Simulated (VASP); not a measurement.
# AlAs in VASP: notebook

AlAs is run at these levels: PBE+D3(BJ); tasks: single point.

Everything below comes from runs of VASP 6.6.1. Logs are shortened: lines on timing, memory, paths and dates and some standing lists are left out, and cuts for length are marked.

## 1. The cell of the first run

The cell holds a slab with vacuum, 4 atoms: a = 4.038 Å, b = 4.038 Å, c = 18.417 Å, α = 90.00°, β = 90.00°, γ = 120.00°.

## 2. Single point, PBE+D3(BJ)

Input file INCAR:

```
SYSTEM = AlAs
PREC = Accurate
ENCUT = 400
EDIFF = 1E-6
ISMEAR = 1
SIGMA = 0.05
LREAL = .FALSE.
LASPH = .TRUE.
NELM = 120
ALGO = Normal
ISIF = 2
LWAVE = .FALSE.
LCHARG = .TRUE.
LDIPOL = .TRUE.
IDIPOL = 3
DIPOL = 0.5 0.5 0.391
GGA = PE
IVDW = 12
LELF = .TRUE.
LVHAR = .TRUE.
LVACPOTAV = .TRUE.
NBANDS = 16
GGA_COMPAT = .FALSE.
NELMDL = -8
```

Input file KPOINTS:

```
regular mesh
0
G
  9 9 1
  0 0 0
```

Input file POSCAR:

```
AlAs
1.0
    4.0381638309      0.0000000000      0.0000000000
   -2.0190819154      3.4971524622      0.0000000000
    0.0000000000      0.0000000000     18.4172773539
Al As
2 2
Direct
    0.3333333333      0.6666666667      0.2692384212
    0.5555555556      0.4444444444      0.5368479371
    0.6666666667      0.3333333333      0.2443357894
    0.8888888889      0.1111111111      0.5119453053
```

Potentials or basis: VASP PAW PBE potentials, release 64 (Al, As).

Run with:

```console
$ cat potpaw_PBE.64/Al/POTCAR potpaw_PBE.64/As/POTCAR > POTCAR
$ mpirun -np 1 vasp_std > vasp.out
```

OUTCAR:

```text
SYSTEM = AlAs
   PREC = Accurate
   ENCUT = 400
   EDIFF = 1E-6
   ISMEAR = 1
   LREAL = .FALSE.
   LASPH = .TRUE.
   NELM = 120
   ISIF = 2
   GGA = PE
   IVDW = 12
   NELMDL = -8
 IVDW          = 12

 ion  position               nearest neighbor table
   1  0.333  0.667  0.269-   3 2.38   3 2.38   3 2.38
   2  0.556  0.444  0.537-   4 2.38   4 2.38   4 2.38
   3  0.667  0.333  0.244-   1 2.38   1 2.38   1 2.38
   4  0.889  0.111  0.512-   2 2.38   2 2.38   2 2.38

  LATTYP: Found a hexagonal cell.
 ALAT       =     4.0381638309
 C/A-ratio  =     4.5608048918

  Lattice vectors:

 A1 = (   4.0381638309,   0.0000000000,   0.0000000000)
 A2 = (  -2.0190819154,   3.4971524622,   0.0000000000)
 A3 = (   0.0000000000,   0.0000000000,  18.4172773539)

Analysis of symmetry for initial positions (statically):
=====================================================================
 Subroutine PRICEL returns:
 Original cell was already a primitive cell.

 Routine SETGRP: Setting up the symmetry group for a
 hexagonal supercell.

 Subroutine GETGRP returns: Found  2 space group operations
 (whereof  2 operations were pure point group operations)
 out of a pool of 24 trial point group operations.

The static configuration has the point symmetry C_1h.

Analysis of symmetry for dynamics (positions and initial velocities):
=====================================================================
 Subroutine PRICEL returns:
 Original cell was already a primitive cell.

 Routine SETGRP: Setting up the symmetry group for a
 hexagonal supercell.

 Subroutine GETGRP returns: Found  2 space group operations
 (whereof  2 operations were pure point group operations)
 out of a pool of 24 trial point group operations.

The dynamic configuration has the point symmetry C_1h.

 Subroutine INISYM returns: Found  2 space group operations
 (whereof  2 operations are pure point group operations),
 and found     1 'primitive' translations

----------------------------------------------------------------------------------------

                                     Primitive cell

  volume of cell :     260.0902

  direct lattice vectors                    reciprocal lattice vectors
     4.038163831  0.000000000  0.000000000     0.247637303  0.142973464  0.000000000
    -2.019081915  3.497152462  0.000000000     0.000000000  0.285946927  0.000000000
[... 93 lines left out ...]
   NFREE  =      0    steps in history (QN), initial steepest desc. (CG)
   ISIF   =      2    stress and relaxation
   ISYM   =      2    0-nonsym 1-usesym 2-fastsym
   POTIM  = 0.5000    time-step for ionic-motion
   TEBEG  =    0.0;   TEEND  =   0.0 temperature during run
   PSTRESS=    0.0 pullay stress
   NELECT =      16.0000    total number of electrons
   NUPDOWN=      -1.0000    fix difference up-down
   EMIN   =  10.00;   EMAX   =-10.00  energy-range for DOS
   EFERMI =   0.00;   METHOD = LEGACY
   ISMEAR =     1;   SIGMA  =   0.05  broadening in eV -4-tet -1-fermi 0-gaus
   EFERMI_NEDOS =   21; number of points for ismear=-14 and -15
   IALGO  =     38    algorithm
   IMIX   =      4    mixing-type and parameters
     AMIX     =   0.40;   BMIX     =  1.00
     AMIX_MAG =   1.60;   BMIX_MAG =  1.00
  volume/ion in A,a.u.               =      65.02       438.79
  Fermi-wavevector in a.u.,A,eV,Ry     =   0.646259  1.221253  5.682489  0.417651
  Thomas-Fermi vector in A             =   1.714184
   LORBIT       =      0    0 simple, 1 ext, 2 COOP (PROOUT), +10 PAW based schemes
   GGA     = PE    functional components
   LHFCALC =     F    Hartree Fock is set to
   AEXX    =    0.0000 exact exchange contribution
   IVDW    =    12    specifies the selected vdW correction
   LEPSILON=     F    determine dielectric tensor
   LRPA    =     F    only Hartree local field effects (RPA)
 non-spin polarized calculation
 Methfessel and Paxton  Order N= 1 SIGMA  =   0.05
  energy-cutoff  :      400.00
  volume of cell :      260.09
 maximum number of plane-waves:      4789
   NGX = 13   NGY = 13   NGZ = 61

 number of electron      16.0000000 magnetization

 dipolmoment           0.000000      0.000000     -0.124677 electrons x Angstroem

 Free energy of the ion-electron system (eV)
  ---------------------------------------------------
  ext. energy  EPLUGINS =         0.00000000
  ---------------------------------------------------
  free energy    TOTEN  =       -16.76998416 eV

  energy without entropy =      -16.77005574  energy(sigma->0) =      -16.77000802

 E-fermi :  -1.6388     XC(G=0):  -4.1868

 val. band max:       -1.6808789924   @ k =   0.3333   0.3333   0.0000
 cond. band min:      -0.6655243779   @ k =   0.0000   0.0000   0.0000
 fundamental gap:      1.0153546145
 Fermi energy:        -1.6387848844

 k-point     1 :       0.0000    0.0000    0.0000
  band No.  band energies     occupation
      1     -13.3337      2.00000
      2     -12.5524      2.00000
      3      -4.5979      2.00000
      4      -3.6829      2.00000
      5      -2.9882      2.00000
      6      -2.9855      2.00000
[... 433 lines left out ...]
      3      -7.3512      2.00000
      4      -6.5727      2.00000
      5      -5.2899      2.00000
      6      -4.5070      2.00000
[... 8 lines left out ...]
     15       4.2088      0.00000
     16       4.7971      0.00000

 [... further k-points ...]

------------------------ aborting loop because EDIFF is reached ----------------------------------------

 Edisp (eV)   -0.63973

 E8    (eV) :    -0.2849

  FORCE on cell =-STRESS in cart. coord.  units (eV):
  Direction    XX          YY          ZZ          XY          YZ          ZX
  --------------------------------------------------------------------------------------
  -------------------------------------------------------------------------------------
  Total       0.05789     0.03004    -0.48800    -0.02411    -0.02514     0.04355
  in kB       0.35658     0.18507    -3.00610    -0.14853    -0.15488     0.26825
  external pressure =       -0.82 kB  Pullay stress =        0.00 kB

 VOLUME and BASIS-vectors are now :
 -----------------------------------------------------------------------------
  energy-cutoff  :      400.00
  volume of cell :      260.09
      direct lattice vectors                 reciprocal lattice vectors
     4.038163831  0.000000000  0.000000000     0.247637303  0.142973464  0.000000000
    -2.019081915  3.497152462  0.000000000     0.000000000  0.285946927  0.000000000
     0.000000000  0.000000000 18.417277354     0.000000000  0.000000000  0.054296842

 POSITION                                       TOTAL-FORCE (eV/Angst)
 -----------------------------------------------------------------------------------
     -0.00000      2.33143      4.95864         0.004944     -0.002855      0.069646
      1.34605      1.55429      9.88728         0.001015     -0.000586     -0.032336
      2.01908      1.16572      4.50000        -0.013185      0.007612      0.028801
      3.36514      0.38857      9.42864         0.007226     -0.004172     -0.066112
 -----------------------------------------------------------------------------------
    total drift:                                0.000062     -0.000036      0.000049

  FREE ENERGIE OF THE ION-ELECTRON SYSTEM (eV)
  ---------------------------------------------------
  free  energy   TOTEN  =       -17.4097145955 eV

  energy  without entropy=      -17.4097861747  energy(sigma->0) =      -17.40973846

 vacuum level on the upper side and lower side of the slab         2.329         3.927
```

stdout:

```text
POSCAR found type information on POSCAR AlAs
 POSCAR found :  2 types and       4 ions
 scaLAPACK will be used
 LDA part: xc-table for (Slater+PW92), standard interpolation
 POSCAR, INCAR and KPOINTS ok, starting setup
 FFT: planning ... GRIDC
 FFT: planning ... GRID_SOFT
 FFT: planning ... GRID
 WAVECAR not read
 entering main loop
 -----------------------------------------------------------------------------
|                                                                             |
|           W    W    AA    RRRRR   N    N  II  N    N   GGGG   !!!           |
|           W    W   A  A   R    R  NN   N  II  NN   N  G    G  !!!           |
|           W    W  A    A  R    R  N N  N  II  N N  N  G       !!!           |
|           W WW W  AAAAAA  RRRRR   N  N N  II  N  N N  G  GGG   !            |
|           WW  WW  A    A  R   R   N   NN  II  N   NN  G    G                |
|           W    W  A    A  R    R  N    N  II  N    N   GGGG   !!!           |
|                                                                             |
|     Did not find any points to average over, which means that no vacuum     |
|     field-free region was found. Please increase the size of  your cell     |
|     in the dimension of the dipole correction to obtain accurate            |
|     workfunction values.                                                    |
|                                                                             |
 -----------------------------------------------------------------------------
```

Wall time 2.7 min (1 thread of Intel Xeon 8481C, shared host); peak memory 0.32 GiB.

Results:

* Free energy: -17.4097 eV
* Largest force: 0.070 eV/Å
* Band gap on the k mesh: 1.02 eV (least direct gap 1.36 eV)
* Dispersion energy per atom: -0.160 eV

Forces in eV/Å, atoms in the order of the input:
```
Al   0.005 -0.003  0.070
Al   0.001 -0.001 -0.032
As  -0.013  0.008  0.029
As   0.007 -0.004 -0.066
```

Levels at points of the mesh, in eV from the valence-band top:
```
           k point  band 6  band 7  band 8  band 9  band 10  band 11
(0.00, 0.00, 0.00)   -1.30   -0.53   -0.53    1.02     1.86     2.96
```

## 3. Single point, PBE+D3(BJ) (layers slid over each other)

Input file INCAR:

```
SYSTEM = AlAs
  PREC = Accurate
  ENCUT = 400
  EDIFF = 1E-6
  ISMEAR = 0
  SIGMA = 0.05
  LREAL = .False.
  LASPH = .True.
  NELM = 120
  ALGO = Normal
  ISIF = 2
  LWAVE = .False.
  LCHARG = .True.
  LDIPOL = .True.
  IDIPOL = 3
  DIPOL = 0.5 0.5 0.391
  GGA = PE
  IVDW = 12
  LELF = .True.
  LVHAR = .True.
  LVACPOTAV = .True.
  NBANDS = 16
  GGA_COMPAT = .False.
  NELMDL = -8
```

Input file KPOINTS:

```
regular mesh
0
Gamma
  9 9 1
  0 0 0
```

Input file POSCAR:

```
AlAs
1.0
    4.0381638309      0.0000000000      0.0000000000
   -2.0190819154      3.4971524622      0.0000000000
    0.0000000000      0.0000000000     18.4172773539
Al As
2 2
Direct
    0.3333333333      0.6666666667      0.2692384212
    0.7777777778      0.2222222222      0.5368479371
    0.6666666667      0.3333333333      0.2443357894
    1.1111111111     -0.1111111111      0.5119453053
```

Potentials or basis: VASP PAW PBE potentials, release 64 (Al, As).

Run with:

```console
$ cat potpaw_PBE.64/Al/POTCAR potpaw_PBE.64/As/POTCAR > POTCAR
$ mpirun -np 1 vasp_std > vasp.out
```

Run time: 3 min. Hardware: 1 thread of Intel Xeon (Emerald Rapids), shared host; peak memory 0.32 GiB.

The run converged. Its results:

```yaml
Free_energy: -17.4136 eV
Largest_force: 0.077 eV/Å
Band_gap_on_the_k_mesh: 1.01 eV (least direct gap 1.36 eV)
Dispersion_energy_per_atom: -0.160 eV
```

Forces on the atoms (eV/Å):
```
Al  -0.007  0.004  0.077
Al  -0.005  0.003 -0.037
As   0.004 -0.002  0.030
As   0.008 -0.005 -0.070
```

Levels at points of the mesh, in eV from the valence-band top:
```
           k point  band 5  band 6  band 7  band 8  band 9  band 10  band 11  band 12
(0.00, 0.00, 0.00)   -1.32   -1.32   -0.52   -0.52    1.01     1.86     2.95     3.99
```

Caveat: the cell differs from its parent crystal (layers slid over each other).

## 4. Single point, PBE+D3(BJ) (layers slid over each other)

Input file INCAR:

```
  ALGO = Normal
  DIPOL = 0.5 0.5 0.358
  EDIFF = 1E-6
  ENCUT = 400
  GGA = PE
  GGA_COMPAT = False
  IDIPOL = 3
  ISIF = 2
  ISMEAR = 0
  IVDW = 12
  LASPH = True
  LCHARG = True
  LDIPOL = True
  LELF = True
  LREAL = False
  LVACPOTAV = True
  LVHAR = True
  LWAVE = False
  NBANDS = 16
  NELM = 120
  NELMDL = -8
  PREC = Accurate
  SIGMA = 0.05
```

Input file KPOINTS:

```
k-points
0
Gamma
  9 9 1
```

Input file POSCAR:

```
AlAs
1.0
    4.0381638309      0.0000000000      0.0000000000
   -2.0190819154      3.4971524622      0.0000000000
    0.0000000000      0.0000000000     18.4172773539
Al As
2 2
Direct
    0.3333333333      0.6666666667      0.2692384212
    0.2222222222      0.7777777778      0.4716917266
    0.6666666667      0.3333333333      0.2443357894
    0.5555555556      0.4444444444      0.4467890948
```

Run with:

```console
$ cat potpaw_PBE.64/Al/POTCAR potpaw_PBE.64/As/POTCAR > POTCAR
$ mpirun -np 1 vasp_std > vasp.out
```

It took 3.5 min on 1 thread of Intel Xeon 8481C, shared host; peak memory 0.32 GiB.

Results (log left out):

- Free energy: -17.4363 eV
- Largest force: 0.417 eV/Å
- Band gap on the k mesh: 0.72 eV (least direct gap 0.75 eV)
- Dispersion energy per atom: -0.194 eV

Forces in eV/Å, atoms in the order of the input:
```
Al   0.002 -0.001  0.114
Al   0.108 -0.062  0.154
As   0.250 -0.144 -0.229
As  -0.360  0.208 -0.038
```

Levels at points of the mesh, in eV from the valence-band top:
```
           k point  band 5  band 6  band 7  band 8  band 9  band 10  band 11  band 12
(0.00, 0.00, 0.00)   -1.61   -1.61   -0.79   -0.78    0.72     1.81     2.82     3.67
```

Caveat: the cell differs from its parent crystal (layers slid over each other); semilocal functionals underestimate gaps, and a narrow one can read as zero.

## 5. Single point, PBE+D3(BJ) (layers slid over each other)

Input file INCAR:

```
PREC = Accurate
ENCUT = 400
EDIFF = 1E-6
ISMEAR = 0
SIGMA = 0.05
LREAL = False
LASPH = True
NELM = 120
ALGO = Normal
ISIF = 2
LWAVE = False
LCHARG = False
LDIPOL = True
IDIPOL = 3
DIPOL = 0.5 0.5 0.407
GGA = PE
IVDW = 12
NBANDS = 16
GGA_COMPAT = False
NELMDL = -8
```

Input file KPOINTS:

```
regular mesh
0
Gamma
  9 9 1
```

Input file POSCAR:

```
AlAs
1.0
    4.0381638309      0.0000000000      0.0000000000
   -2.0190819154      3.4971524622      0.0000000000
    0.0000000000      0.0000000000     18.4172773539
Al As
2 2
Direct
    0.3333333333      0.6666666667      0.2692384212
    0.7777777778      0.2222222222      0.5694260423
    0.6666666667      0.3333333333      0.2443357894
    1.1111111111     -0.1111111111      0.5445234105
```

Run with:

```console
$ cat potpaw_PBE.64/Al/POTCAR potpaw_PBE.64/As/POTCAR > POTCAR
$ mpirun -np 1 vasp_std > vasp.out
```

It took 92 s on 1 thread of Intel Xeon (Emerald Rapids), shared host; peak memory 0.32 GiB.

It converged, with:

- Free energy: -17.3637 eV
- Largest force: 0.043 eV/Å
- Band gap on the k mesh: 0.99 eV (least direct gap 1.34 eV)
- Dispersion energy per atom: -0.150 eV

Forces in eV/Å, atoms in the order of the input:
```
Al  -0.002  0.001  0.043
Al  -0.002  0.001 -0.020
As   0.001 -0.001  0.020
As   0.003 -0.002 -0.043
```

Levels at points of the mesh, in eV from the valence-band top:
| k point | band 4 | band 5 | band 6 | band 7 | band 8 | band 9 | band 10 | band 11 | band 12 | band 13 |
| --- | --- | --- | --- | --- | --- | --- | --- | --- | --- | --- |
| (0.00, 0.00, 0.00) | -2.05 | -1.34 | -1.34 | -0.53 | -0.53 | 0.99 | 1.83 | 2.91 | 3.97 | 3.97 |

Caveat: the cell differs from its parent crystal (layers slid over each other).

(Continued in part 2 of 2.)
